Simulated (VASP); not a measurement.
# Al2GaP3 (P-3m1) in VASP: relaxation of cell and atoms with PBE

Aim: the relaxation of cell and atoms of Al2GaP3 with PBE.

All numbers are computed with VASP 6.6.1; they aren't measurements. Logs are shortened: lines on timing, memory, paths and dates and some standing lists are left out, and cuts for length are marked.

## (1) The cell of the first run

It takes space group P-3m1 (No. 164, trigonal). The conventional cell has a = 4.832 Å, b = 4.832 Å, c = 5.303 Å, α = 90.00°, β = 90.00°, γ = 120.00°. Al (site symmetry 3m) has 6 P at 2.62 to 3.39 Å and 3 Ga at 2.82 Å and 3 Al at 2.92 Å within 3.5 Å. Within 3.7 Å of Ga (site symmetry -3m) lie 6 Al at 2.82 Å and 12 P at 3.59 Å. Within 3.2 Å of P (site symmetry 2/m) lie 4 P at 2.42 Å and 2 Al at 2.62 Å.

The cell was generated, and may not be a known phase.

## (2) Relaxation of cell and atoms, PBE

File INCAR:

```
PREC = Accurate
ENCUT = 600
EDIFF = 1E-6
ISMEAR = 0
SIGMA = 0.1
LREAL = False
LASPH = True
NELM = 100
ALGO = Normal
ISIF = 3
LWAVE = False
LCHARG = False
GGA = PE
IBRION = 2
NSW = 100
EDIFFG = -0.01
```

File KPOINTS:

```
regular mesh
0
Gamma
  12 12 8
```

File POSCAR:

```
Al2GaP3
1.0
    4.8317809094      0.0000000000      0.0000000000
   -2.4158904547      4.1844450131      0.0000000000
    0.0000000000      0.0000000000      5.3031475072
Al Ga P
2 1 3
Direct
    0.3333333333      0.6666666667      0.9174714431
    0.6666666667      0.3333333333      0.0825285569
    0.0000000000      0.0000000000      0.0000000000
    0.5000000000      0.0000000000      0.5000000000
    0.0000000000      0.5000000000      0.5000000000
    0.5000000000      0.5000000000      0.5000000000
```

Potentials or basis: VASP PAW PBE potentials, release 64 (Al, Ga_d, P).

The run is started by

```console
cat potpaw_PBE.64/Al/POTCAR potpaw_PBE.64/Ga_d/POTCAR potpaw_PBE.64/P/POTCAR > POTCAR
mpirun -np 1 vasp_std > vasp.out
```

OUTCAR:

```text
PREC = Accurate
   ENCUT = 600
   EDIFF = 1E-6
   ISMEAR = 0
   LREAL = False
   LASPH = True
   NELM = 100
   ISIF = 3
   GGA = PE
   IBRION = 2
   NSW = 100
   EDIFFG = -0.01

 ion  position               nearest neighbor table
   1  0.333  0.667  0.917-   5 2.62   4 2.62   6 2.62   3 2.82   3 2.82   3 2.82   2 2.92   2 2.92
                             2 2.92
   2  0.667  0.333  0.083-   5 2.62   4 2.62   6 2.62   3 2.82   3 2.82   3 2.82   1 2.92   1 2.92
                             1 2.92
   3  0.000  0.000  0.000-   1 2.82   2 2.82   2 2.82   1 2.82   2 2.82   1 2.82
   4  0.500  0.000  0.500-   5 2.42   6 2.42   6 2.42   5 2.42   1 2.62   2 2.62
   5  0.000  0.500  0.500-   6 2.42   6 2.42   4 2.42   4 2.42   1 2.62   2 2.62
   6  0.500  0.500  0.500-   5 2.42   5 2.42   4 2.42   4 2.42   1 2.62   2 2.62

  LATTYP: Found a hexagonal cell.
 ALAT       =     4.8317809094
 C/A-ratio  =     1.0975554576

  Lattice vectors:

 A1 = (   4.8317809094,   0.0000000000,   0.0000000000)
 A2 = (  -2.4158904547,   4.1844450131,   0.0000000000)
 A3 = (   0.0000000000,   0.0000000000,   5.3031475072)

Analysis of symmetry for initial positions (statically):
=====================================================================
 Subroutine PRICEL returns:
 Original cell was already a primitive cell.

 Routine SETGRP: Setting up the symmetry group for a
 hexagonal supercell.

 Subroutine GETGRP returns: Found 12 space group operations
 (whereof 12 operations were pure point group operations)
 out of a pool of 24 trial point group operations.

The static configuration has the point symmetry D_3d.

Analysis of symmetry for dynamics (positions and initial velocities):
=====================================================================
 Subroutine PRICEL returns:
 Original cell was already a primitive cell.

 Routine SETGRP: Setting up the symmetry group for a
 hexagonal supercell.

 Subroutine GETGRP returns: Found 12 space group operations
 (whereof 12 operations were pure point group operations)
 out of a pool of 24 trial point group operations.

The dynamic configuration has the point symmetry D_3d.

 Subroutine INISYM returns: Found 12 space group operations
 (whereof 12 operations are pure point group operations),
 and found     1 'primitive' translations

----------------------------------------------------------------------------------------

                                     Primitive cell

  volume of cell :     107.2207

  direct lattice vectors                    reciprocal lattice vectors
     4.831780909  0.000000000  0.000000000     0.206963026  0.119490159  0.000000000
    -2.415890455  4.184445013  0.000000000     0.000000000  0.238980318  0.000000000
     0.000000000  0.000000000  5.303147507     0.000000000  0.000000000  0.188567261

  length of vectors
     4.831780909  4.831780909  5.303147507     0.238980318  0.238980318  0.188567261

  position of ions in fractional coordinates (direct lattice)
     0.333333333  0.666666667  0.917471443
     0.666666667  0.333333333  0.082528557
     0.000000000  0.000000000  0.000000000
     0.500000000  0.000000000  0.500000000
     0.000000000  0.500000000  0.500000000
     0.500000000  0.500000000  0.500000000

  ion indices of the primitive-cell ions
   primitive index   ion index
                 1           1
                 2           2
                 3           3
                 4           4
                 5           5
                 6           6

----------------------------------------------------------------------------------------

 KPOINTS: regular mesh

Automatic generation of k-mesh.
 Grid dimensions read from file:
 generate k-points for:   12   12    8

 Generating k-lattice:

  Cartesian coordinates                     Fractional coordinates (reciprocal lattice)
     0.017246919  0.009957513  0.000000000     0.083333333 -0.000000000  0.000000000
     0.000000000  0.019915027  0.000000000     0.000000000  0.083333333  0.000000000
     0.000000000  0.000000000  0.023570908     0.000000000  0.000000000  0.125000000

  Length of vectors
     0.019915027  0.019915027  0.023570908

  Shift w.r.t. Gamma in fractional coordinates (k-lattice)
     0.000000000  0.000000000  0.000000000

 Subroutine IBZKPT returns following result:
 ===========================================

 Found    131 irreducible k-points:

 Following reciprocal coordinates:
            Coordinates               Weight
  0.000000  0.000000  0.000000      1.000000
  0.083333  0.000000  0.000000      6.000000
  0.166667  0.000000  0.000000      6.000000
  0.250000  0.000000  0.000000      6.000000
  0.333333  0.000000  0.000000      6.000000
  0.416667  0.000000  0.000000      6.000000
[... 16 lines left out ...]
  0.166667  0.000000  0.125000      6.000000
  0.000000  0.166667  0.125000      6.000000
 [... further k-points ...]
   k-points           NKPTS =    131   k-points in BZ     NKDIM =    131   number of bands    NBANDS=     21
   number of dos      NEDOS =    301   number of ions     NIONS =      6
   total plane-waves  NPLWV =  67200
   dimension x,y,z NGX =    40 NGY =   40 NGZ =   42
   dimension x,y,z NGXF=    80 NGYF=   80 NGZF=   84
   ions per type =               2   1   3
   NGX,Y,Z   is equivalent  to a cutoff of  13.76, 13.76, 13.17 a.u.
   NGXF,Y,Z  is equivalent  to a cutoff of  27.53, 27.53, 26.33 a.u.
 SYSTEM =  unknown system
   PREC   = accura    normal or accurate (medium, high low for compatibility)
   ISTART =      0    job   : 0-new  1-cont  2-samecut
   ICHARG =      2    charge: 1-file 2-atom 10-const
   ISPIN  =      1    spin polarized calculation?
   LNONCOLLINEAR =      F non collinear calculations
   LSORBIT =      F    spin-orbit coupling
   LASPH  =      T    aspherical Exc in radial PAW
   ENCUT  =  600.0 eV  44.10 Ry    6.64 a.u.   9.65  9.65 10.59*2*pi/ulx,y,z
   NELM   =    100;   NELMIN=  2; NELMDL= -5     # of ELM steps
   EDIFF  = 0.1E-05   stopping-criterion for ELM
   LREAL  =      F    real-space projection
   EDIFFG = -.1E-01   stopping-criterion for IOM
   NSW    =    100    number of steps for IOM
   IBRION =      2    ionic relax: 0-MD 1-quasi-New 2-CG
   NFREE  =      1    steps in history (QN), initial steepest desc. (CG)
   ISIF   =      3    stress and relaxation
   ISYM   =      2    0-nonsym 1-usesym 2-fastsym
   POTIM  = 0.5000    time-step for ionic-motion
   TEBEG  =    0.0;   TEEND  =   0.0 temperature during run
   PSTRESS=    0.0 pullay stress
   NELECT =      34.0000    total number of electrons
   NUPDOWN=      -1.0000    fix difference up-down
   EMIN   =  10.00;   EMAX   =-10.00  energy-range for DOS
   EFERMI =   0.00;   METHOD = LEGACY
   ISMEAR =     0;   SIGMA  =   0.10  broadening in eV -4-tet -1-fermi 0-gaus
   EFERMI_NEDOS =   21; number of points for ismear=-14 and -15
   IALGO  =     38    algorithm
   IMIX   =      4    mixing-type and parameters
     AMIX     =   0.40;   BMIX     =  1.00
     AMIX_MAG =   1.60;   BMIX_MAG =  1.00
  volume/ion in A,a.u.               =      17.87       120.59
  Fermi-wavevector in a.u.,A,eV,Ry     =   1.116370  2.109634 16.956699  1.246282
  Thomas-Fermi vector in A             =   2.252983
   LORBIT       =      0    0 simple, 1 ext, 2 COOP (PROOUT), +10 PAW based schemes
   GGA     = PE    functional components
   LHFCALC =     F    Hartree Fock is set to
   AEXX    =    0.0000 exact exchange contribution
   IVDW    =     0    specifies the selected vdW correction
   LEPSILON=     F    determine dielectric tensor
   LRPA    =     F    only Hartree local field effects (RPA)
 conjugate gradient relaxation of ions
 non-spin polarized calculation
 Gauss-broadening in eV      SIGMA  =   0.10
  energy-cutoff  :      600.00
  volume of cell :      107.22
 maximum number of plane-waves:      3621
 NGX is ok and might be reduce to    40

--------------------------------------- Ionic step        1  -------------------------------------------

 number of electron      33.9999994 magnetization

 Free energy of the ion-electron system (eV)
  ---------------------------------------------------
  ext. energy  EPLUGINS =         0.00000000
  ---------------------------------------------------
  free energy    TOTEN  =       -25.01280963 eV

  energy without entropy =      -24.99281407  energy(sigma->0) =      -25.00281185

------------------------ aborting loop because EDIFF is reached ----------------------------------------

  FORCE on cell =-STRESS in cart. coord.  units (eV):
  Direction    XX          YY          ZZ          XY          YZ          ZX
  --------------------------------------------------------------------------------------
  -------------------------------------------------------------------------------------
  Total       -0.1905506     -0.1905506     -0.2253811      0.0000000      0.0000000      0.0000000
  in kB       -2.8473574     -2.8473574     -3.3678228      0.0000000      0.0000000      0.0000000
  external PRESSURE =      -3.0208459 kB  Pullay stress =       0.0000000 kB
[... 101 lines left out ...]
  FREE ENERGIE OF THE ION-ELECTRON SYSTEM (eV)
  ---------------------------------------------------
  free  energy   TOTEN  =       -25.0135566407 eV

  energy  without entropy=      -24.9935681837  energy(sigma->0) =      -25.00356241

[... ionic steps 4 to 35 ...]

--------------------------------------- Ionic step       36  -------------------------------------------

 number of electron      34.0000013 magnetization

------------------------ aborting loop because EDIFF is reached ----------------------------------------

  FORCE on cell =-STRESS in cart. coord.  units (eV):
  Direction    XX          YY          ZZ          XY          YZ          ZX
  --------------------------------------------------------------------------------------
  -------------------------------------------------------------------------------------
  Total        0.0138430      0.0138430      0.0028682     -0.0000000     -0.0000000      0.0000000
  in kB        0.2196387      0.2196387      0.0455081     -0.0000000     -0.0000000      0.0000000
  external PRESSURE =       0.1615951 kB  Pullay stress =       0.0000000 kB
[... 65 lines left out ...]
  energy  without entropy=      -25.1098146004  energy(sigma->0) =      -25.11555745

--------------------------------------- Ionic step       38  -------------------------------------------

 number of electron      34.0000013 magnetization

 Free energy of the ion-electron system (eV)
  ---------------------------------------------------
  ext. energy  EPLUGINS =         0.00000000
  ---------------------------------------------------
  free energy    TOTEN  =       -25.12131566 eV

  energy without entropy =      -25.10980977  energy(sigma->0) =      -25.11556271

 E-fermi :   7.6312     XC(G=0): -10.5627

 val. band max:        7.6304942991   @ k =   0.0833   0.0833   0.3750
 cond. band min:       7.6343209628   @ k =   0.5000   0.0000   0.5000
 fundamental gap:      0.0038266637
 Fermi energy:         7.6311864615

 k-point     1 :       0.0000    0.0000    0.0000
  band No.  band energies     occupation
      1      -7.3844      2.00000
      2      -7.3376      2.00000
      3      -7.3376      2.00000
      4      -7.3007      2.00000
      5      -7.3007      2.00000
      6      -7.1063      2.00000
[... 550 lines left out ...]
      5      -7.2982      2.00000
      6      -6.8787      2.00000
[... 13 lines left out ...]
     20       9.2473      0.00000
     21       9.5486      0.00000

 [... further k-points ...]
[... 5 lines left out ...]
  --------------------------------------------------------------------------------------
  -------------------------------------------------------------------------------------
  Total        0.0084345      0.0084345     -0.0270641     -0.0000000     -0.0000000      0.0000000
  in kB        0.1337022      0.1337022     -0.4290161     -0.0000000     -0.0000000      0.0000000
  external PRESSURE =      -0.0538706 kB  Pullay stress =       0.0000000 kB
[... 21 lines left out ...]
  FREE ENERGIE OF THE ION-ELECTRON SYSTEM (eV)
  ---------------------------------------------------
  free  energy   TOTEN  =       -25.1213156561 eV

  energy  without entropy=      -25.1098097676  energy(sigma->0) =      -25.11556271

 reached required accuracy - stopping structural energy minimisation
```

It took 49 min on 1 thread of AMD EPYC 9R45 (Zen 5), shared host; peak memory 0.51 GiB.

Results:

```yaml
Free_energy: -25.1213 eV
Relaxed_volume: 16.85 Å³/atom
Relaxed_cell: a = 4.942 Å, b = 4.942 Å, c = 4.778 Å, α = 90.00°, β = 90.00°, γ = 120.00°
Space_group_after_relaxing_to_0.1_Å: P6/mmm (No. 191)
Energy_gained_by_relaxing: 18.1 meV/atom
Ionic_steps: 38
Pressure_after_relaxing: 0.0 GPa
Largest_force_after_relaxing: 0.004 eV/Å
Band_gap_on_the_k_mesh: zero (bands 17 and 18 overlap by 2.47 eV)
```

Forces on the atoms (eV/Å):
```
Al   0.000  0.000 -0.004
Al   0.000  0.000  0.004
Ga   0.000  0.000  0.000
P    0.000  0.000  0.000
P    0.000  0.000  0.000
P    0.000  0.000  0.000
```

The path:
```tsv
step	energy change (eV)	largest force (eV/Å)	pressure (GPa)	volume (Å³)
1	0.0000	0.0466	-0.30	107.22
2	-0.0007	0.0602	0.02	106.70
3	-0.0007	0.0629	0.07	106.59
4	-0.0013	0.0566	0.05	106.53
5	-0.0027	0.0389	0.02	106.35
6	-0.0052	0.0097	-0.06	105.97
7	-0.0089	0.0297	-0.17	105.21
8	-0.0153	0.0375	-0.19	103.69
9	-0.0759	0.0333	0.58	100.57
10	0.6211	1.9828	9.33	94.06
11	-0.0824	0.0525	0.83	100.16
12	-0.0275	0.3762	3.21	97.15
13	-0.0923	0.0292	1.17	99.53
14	-0.0946	0.0294	1.61	98.87
15	-0.0951	0.0088	1.47	99.07
16	-0.0954	0.0121	1.47	99.06
17	-0.0960	0.0223	1.48	99.04
18	-0.0965	0.0446	1.49	99.01
19	-0.0972	0.0439	1.44	99.07
20	-0.0991	0.0421	1.30	99.27
21	-0.1022	0.0385	1.02	99.66
22	-0.1063	0.0319	0.46	100.44
23	-0.1060	0.0202	-0.62	102.01
24	-0.1076	0.0259	-0.08	101.21
25	-0.1077	0.0257	-0.08	101.19
26	-0.1080	0.0250	-0.07	101.15
27	-0.1082	0.0234	-0.03	101.07
28	-0.1082	0.0238	-0.05	101.09
29	-0.1082	0.0225	0.01	101.04
30	-0.1083	0.0206	0.05	100.97
31	-0.1083	0.0168	0.16	100.82
32	-0.1083	0.0190	0.07	100.90
33	-0.1083	0.0175	0.15	100.85
34	-0.1083	0.0184	0.07	100.88
35	-0.1083	0.0164	0.07	100.91
36	-0.1085	0.0107	0.02	100.98
37	-0.1085	0.0003	-0.07	101.13
38	-0.1085	0.0038	-0.01	101.07
```

Final structure:
```yaml
crystal:
  lattice:
    - [4.94237, 0.00000, 0.00000]
    - [-2.47119, 4.28022, 0.00000]
    - [0.00000, 0.00000, 4.77782]
  atoms:
    - { symbol: Al, position: [0.33333, 0.66667, 0.00047] }
    - { symbol: Al, position: [0.66667, 0.33333, 0.99953] }
    - { symbol: Ga, position: [0.00000, 0.00000, 0.00000] }
    - { symbol: P, position: [0.50000, 0.00000, 0.50000] }
    - { symbol: P, position: [0.00000, 0.50000, 0.50000] }
    - { symbol: P, position: [0.50000, 0.50000, 0.50000] }
```

Levels at points of the mesh, in eV from the Fermi level:
```
           k point  band 14  band 15  band 16  band 17  band 18  band 19  band 20  band 21
(0.00, 0.00, 0.00)    -1.76    -0.86    -0.86     0.50     0.50     0.51     0.51     0.85
(0.50, 0.00, 0.00)    -1.74    -1.60    -1.25    -0.98    -0.95    -0.32     0.59     1.21
(0.00, 0.00, 0.50)    -3.11    -2.90    -1.73    -1.40    -1.40     0.05     1.40     1.99
(0.50, 0.00, 0.50)    -0.84    -0.77    -0.15     0.00     0.79     2.04     2.24     2.94
```
